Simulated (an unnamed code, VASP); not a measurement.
CoBr4 in VASP and in the unnamed code

The input INCAR:

```
  PREC = Accurate
  ENCUT = 600
  EDIFF = 1E-6
  ISMEAR = 0
  SIGMA = 0.1
  LREAL = F
  LASPH = T
  NELM = 150
  ALGO = Normal
  ISIF = 3
  LWAVE = F
  LCHARG = F
  ISPIN = 2
  MAGMOM = 3 0 0 0 0
  LORBIT = 11
  LMAXMIX = 4
  GGA = PE
  IBRION = 2
  NSW = 90
  EDIFFG = -0.04
```

KPOINTS

```
regular mesh
0
Gamma
  4 4 4
```

Contents of POSCAR:

```
CoBr4
1.0
    5.6591333500      0.0000000000      0.0000000000
    0.0000000000      5.6591333500      0.0000000000
    0.0000000000      0.0000000000      5.6591333500
Co Br
1 4
Direct
    0.0000000000      0.0000000000      0.0000000000
    0.2437810800      0.7562189200      0.7562189200
    0.7562189200      0.2437810800      0.7562189200
    0.7562189200      0.7562189200      0.2437810800
    0.2437810800      0.2437810800      0.2437810800
```

Input for the unnamed code:

```yaml
crystal:
  lattice:
    - [5.65913335, 0.0, 0.0]
    - [0.0, 5.65913335, 0.0]
    - [0.0, 0.0, 5.65913335]
  atoms:
    - { symbol: Co, position: [0.0, 0.0, 0.0], spin: 3.0 }
    - { symbol: Br, position: [0.24378108, 0.75621892, 0.75621892] }
    - { symbol: Br, position: [0.75621892, 0.24378108, 0.75621892] }
    - { symbol: Br, position: [0.75621892, 0.75621892, 0.24378108] }
    - { symbol: Br, position: [0.24378108, 0.24378108, 0.24378108] }
basis:
  ecutwfc: 420
kpoints:
  mp_grid: { grid: [4, 4, 4] }
hamiltonian:
  xc: pbe
scf:
  occupations: { method: gaussian, width: 0.1 }
  lower_state_search: "off"
output:
  forces: true
  stress: true
  eigenvalues: true
  populations: true
magnetization:
  spin_polarized: true
relax:
  adjacent_minimum: "off"
  f_tol: 0.04
  max_steps: 70
  cell: { stress_tol: 0.4 }
```

Change from the starting cell: species swapped into the SnI4 type (P-43m, No. 215).

Alike in both runs: task relaxation of cell and atoms; functional PBE; k mesh 4 × 4 × 4; occupations gaussian, width 0.1 eV; collinear spin.

|  | VASP | unnamed code |
| --- | --- | --- |
| version | VASP 6.6.1 | unnamed code |
| potentials or method | VASP PAW PBE potentials, release 64 (Co, Br) | scalar-relativistic, plane waves, PAW |
| plane-wave cutoff (eV) | 600 | 420 |
| valence electrons in the cell | 37 | 45 |

The unnamed code gave:

```
gap on the k mesh at the Fermi level, each at its own relaxed structure (eV)  : 0.06
net moment per atom (μB)                                                      : 0.99
size of the moment on the site where the two differ most (μB)                 : 0.31
relaxed volume (Å³/atom)                                                      : 37.88
relaxed length of the cell vector where the two differ most in proportion (Å) : 5.743
```

Task: Which values does VASP return?

Result: gap on the k mesh at the Fermi level, each at its own relaxed structure (eV): 0.26; net moment per atom (μB): 1.00; size of the moment on the site where the two differ most (μB): 0.40; relaxed volume (Å³/atom): 44.75; relaxed length of the cell vector where the two differ most in proportion (Å): 6.071.

Site moments also hang on the region over which each program counts them. One of these differences is far larger than is usual between the two programs; its cause wasn't traced. VASP's potentials hold 37 valence electrons a cell and the unnamed code's 45, so a difference there can come from the potentials and not from the codes.

Noted on VASP's run: the volume moved by over 15 %.

Run times:

|  | VASP | unnamed code |
| --- | --- | --- |
| wall time | not given | 20 s |
| run on | 1 core | 1 thread |
| processor | Intel Xeon Platinum 8488C (Sapphire Rapids) | AMD EPYC 9R45 (Zen 5) |
| launch command | `mpirun -np 1 vasp_std > vasp.out` | `dft run input.yaml --threads 1 --pin off --max-ram 2560MiB --backend cpu --events-out ev --progress --plain --runs-dir out` |

Each run was timed once on a shared host, so it is rough. The unnamed code's time covers its whole relaxation, of 3 steps. The unnamed code was a development build.
